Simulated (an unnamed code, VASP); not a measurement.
PbO2: VASP beside the unnamed code

The input INCAR:

```
ALGO = Normal
EDIFF = 1E-8
ENCUT = 520
GGA = PE
GGA_COMPAT = F
ISIF = 2
ISMEAR = -1
LASPH = T
LCHARG = F
LEFG = T
LREAL = F
LWAVE = F
NBANDS = 64
NELM = 120
PREC = Accurate
SIGMA = 0.01
```

File KPOINTS:

```
k-points
0
Gamma
  5 8 5
```

The input POSCAR:

```
PbO2
1.0
    5.2980000000      0.0000000000      0.0000000000
    0.0000000000      3.2690000000      0.0000000000
    0.0000000000      0.0000000000      6.2390000000
Pb O
4 8
Direct
    0.2560000000      0.2500000000      0.8910000000
    0.7440000000      0.7500000000      0.1090000000
    0.7560000000      0.2500000000      0.6090000000
    0.2440000000      0.7500000000      0.3910000000
    0.3610000000      0.2500000000      0.5870000000
    0.6390000000      0.7500000000      0.4130000000
    0.8610000000      0.2500000000      0.9130000000
    0.1390000000      0.7500000000      0.0870000000
    0.0390000000      0.7500000000      0.6780000000
    0.9610000000      0.2500000000      0.3220000000
    0.5390000000      0.7500000000      0.8220000000
    0.4610000000      0.2500000000      0.1780000000
```

Input for the unnamed code:

```yaml
crystal:
  lattice:
    - [5.298, 0.0, 0.0]
    - [0.0, 3.269, 0.0]
    - [0.0, 0.0, 6.239]
  atoms:
    - { symbol: Pb, position: [0.256, 0.25, 0.891] }
    - { symbol: Pb, position: [0.744, 0.75, 0.109] }
    - { symbol: Pb, position: [0.756, 0.25, 0.609] }
    - { symbol: Pb, position: [0.244, 0.75, 0.391] }
    - { symbol: O, position: [0.361, 0.25, 0.587] }
    - { symbol: O, position: [0.639, 0.75, 0.413] }
    - { symbol: O, position: [0.861, 0.25, 0.913] }
    - { symbol: O, position: [0.139, 0.75, 0.087] }
    - { symbol: O, position: [0.039, 0.75, 0.678] }
    - { symbol: O, position: [0.961, 0.25, 0.322] }
    - { symbol: O, position: [0.539, 0.75, 0.822] }
    - { symbol: O, position: [0.461, 0.25, 0.178] }
kpoints:
  mp_grid: { grid: [5, 8, 5] }
scf:
  occupations: { method: fermi_dirac, width: 0.01 }
hamiltonian:
  xc: pbe
  pseudopotentials: { kind: paw }
output:
  forces: true
  stress: true
  populations: true
  efg: { quadrupole_moments_barn: { O: -0.02558 }, contact_densities: true }
```

Alike in both runs: task electric field gradients; functional PBE; k mesh 5 × 8 × 5; occupations fermi-dirac, width 0.01 eV; no spin polarisation.

```csv
,VASP,unnamed code
version,VASP 6.6.1,unnamed code
potentials or method,"VASP PAW PBE potentials, release 64 (Pb_d, O)","plane-wave PAW, scalar-relativistic"
plane-wave cutoff (eV),520,420
valence electrons in the cell,104,104
```

```tsv
	VASP	unnamed code	unnamed code less VASP
rms of the force components (eV/Å)	0.826	0.832	+0.0060
size of Vzz on the site where it differs most (V/Å²)	266.2	247.7	-18.50
```

Atom by atom the forces differ by 0.014 eV/Å (rms over components).

Neither program's run includes spin-orbit coupling.

Run times:

|  | VASP | unnamed code |
| --- | --- | --- |
| wall time | not given | 38 s |
| run on | 1 core | 1 thread |
| processor | Intel Xeon 8259CL | Arm Neoverse V1 |
| launch command | `mpirun -np 1 vasp_std > vasp.out` | `dft run input.yaml --threads 1 --pin off --max-ram 3072MiB --backend cpu --events-out ev --progress --plain --runs-dir out` |

Each time is that of a single run on a shared host, so it is rough. A time includes anything else that the run computed. The unnamed code was a development build. These times show the scale of the cost.
